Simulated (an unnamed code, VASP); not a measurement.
# One calculation of P, two programs

Contents of POSCAR:

```
P
1.0
    2.4373466997      0.0000000000      0.0000000000
    0.0000000000      2.4373466997      0.0000000000
    0.0243734670      0.0000000000      2.4373466997
P
1
Direct
    0.0000000000      0.0000000000      0.0000000000
```

Contents of INCAR.step1:

```
PREC = Accurate ; ENCUT = 520
ISMEAR = 0 ; SIGMA = 0.1
LREAL = F ; LASPH = T
NELM = 60 ; NBANDS = 8
GGA = PE ; ALGO = Normal
EDIFF = 1E-4 ; LWAVE = T
LCHARG = F
```

INCAR.step2

```
PREC = Accurate ; ENCUT = 520
EDIFF = 1E-7 ; ISMEAR = 0
SIGMA = 0.1 ; LREAL = F
LASPH = T ; NELM = 60
ALGO = Normal ; ISIF = 2
LWAVE = F ; LCHARG = F
METAGGA = R2SCAN ; LMIXTAU = T
NBANDS = 8 ; ISTART = 1
```

The input KPOINTS:

```
Automatic mesh
0
Gamma
  22 22 22
```

Input for the unnamed code:

```yaml
crystal:
  lattice:
    - [2.4373466997, 0.0, 0.0]
    - [0.0, 2.4373466997, 0.0]
    - [0.024373467, 0.0, 2.4373466997]
  atoms:
    - { symbol: P, position: [0.0, 0.0, 0.0] }
basis:
  ecutwfc: 500
kpoints:
  mp_grid: { grid: [22, 22, 22] }
hamiltonian:
  xc: r2scan
scf:
  occupations: { method: gaussian, width: 0.1 }
output:
  forces: true
  stress: true
  eigenvalues: true
```

Change from the starting cell: shear of c along a, cell held, atoms relaxed: +1.0 %.

Alike in both runs: task single point; functional r2SCAN; k mesh 22 × 22 × 22; occupations gaussian, width 0.1 eV; no spin polarisation.

|  | VASP | unnamed code |
| --- | --- | --- |
| version | VASP 6.6.1 | unnamed code |
| potentials or method | VASP PAW PBE potentials, release 64 (P) | scalar-relativistic, plane waves, PAW |
| plane-wave cutoff (eV) | 520 | 500 |
| valence electrons in the cell | 5 | 5 |

|  | VASP | unnamed code | unnamed code less VASP |
| --- | --- | --- | --- |
| gap on the k mesh at the Fermi level (eV) | none | none | - |
| pressure (GPa) | -0.7 | -0.2 | +0.49 |
| traceless stress, the component that is largest in VASP (GPa) | -0.87 | -0.87 | +0.007 |

VASP's potentials were made for PBE, not for r2SCAN. A gap of «none» marks a metal or a gap that the smearing closes.

Run times:

|  | unnamed code | VASP |
| --- | --- | --- |
| wall time | 53 s | not given |
| run on | 1 thread | 1 core |
| processor | Arm Neoverse V1 | Intel Xeon 8259CL |
| launch command | `dft run input.yaml --threads 1 --pin off --max-ram 2560MiB --backend cpu --events-out ev --progress --plain --runs-dir out` | `mpirun -np 1 vasp_std > vasp.out` |

Each run was timed once on a shared host, so it is rough. A time includes anything else that the run computed. The unnamed code was a development build.
